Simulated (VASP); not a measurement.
Crystal: GaN.

```
CELL_PARAMETERS angstrom
3.18900 0.00000 0.00000
-1.59450 2.76176 0.00000
0.00000 0.00000 5.18500
ATOMIC_POSITIONS crystal
Ga 0.33333 0.66667 0.00000
Ga 0.66667 0.33333 0.50000
N 0.33333 0.66667 0.37700
N 0.66667 0.33333 0.87700
```

```yaml
Program: VASP 6.6.1
Task: relaxation of cell and atoms
Functional: PBE
Potentials_or_basis: VASP PAW PBE potentials, release 64 (Ga_d, N)
Cutoff: 600 eV
k_mesh: 8 × 8 × 5
Occupations: gaussian, width 0.01 eV
Spin: no spin polarisation
```

At the start: pressure 5.3 GPa; volume 11.42 Å³/atom.

Task: Where does the relaxation end?

Result: Over 8 steps the energy falls by 5.5 meV/atom and the volume is 11.76 Å³/atom (+3.0 %); space group P6_3mc (No. 186, to 0.1 Å) before and after.

Step by step:
| step | energy change (eV) | largest force (eV/Å) | pressure (GPa) | volume (Å³) |
| --- | --- | --- | --- | --- |
| 1 | 0.0000 | 0.0013 | 5.32 | 45.67 |
| 2 | -0.0067 | 0.0090 | -4.04 | 48.22 |
| 3 | -0.0220 | 0.0067 | -0.02 | 47.03 |
| 4 | -0.0220 | 0.0066 | 0.09 | 47.00 |
| 5 | -0.0220 | 0.0063 | 0.08 | 47.00 |
| 6 | -0.0221 | 0.0062 | 0.08 | 47.00 |
| 7 | -0.0221 | 0.0029 | -0.11 | 47.04 |
| 8 | -0.0221 | 0.0009 | 0.04 | 47.03 |

Final structure:
```yaml
crystal:
  lattice:
    - [3.21803, 0.00000, 0.00000]
    - [-1.60902, 2.78690, 0.00000]
    - [0.00000, 0.00000, 5.24352]
  atoms:
    - { symbol: Ga, position: [0.33333, 0.66667, 0.00014] }
    - { symbol: Ga, position: [0.66667, 0.33333, 0.50014] }
    - { symbol: N, position: [0.33333, 0.66667, 0.37686] }
    - { symbol: N, position: [0.66667, 0.33333, 0.87686] }
```

Time and hardware: the PBE cell relaxation behind this (4 atoms in its input) took 5.9 min of wall time on one MPI rank of Intel Xeon 8259CL. The command was `mpirun -np 1 vasp_std > vasp.out`. The host was shared, so the time is rough.
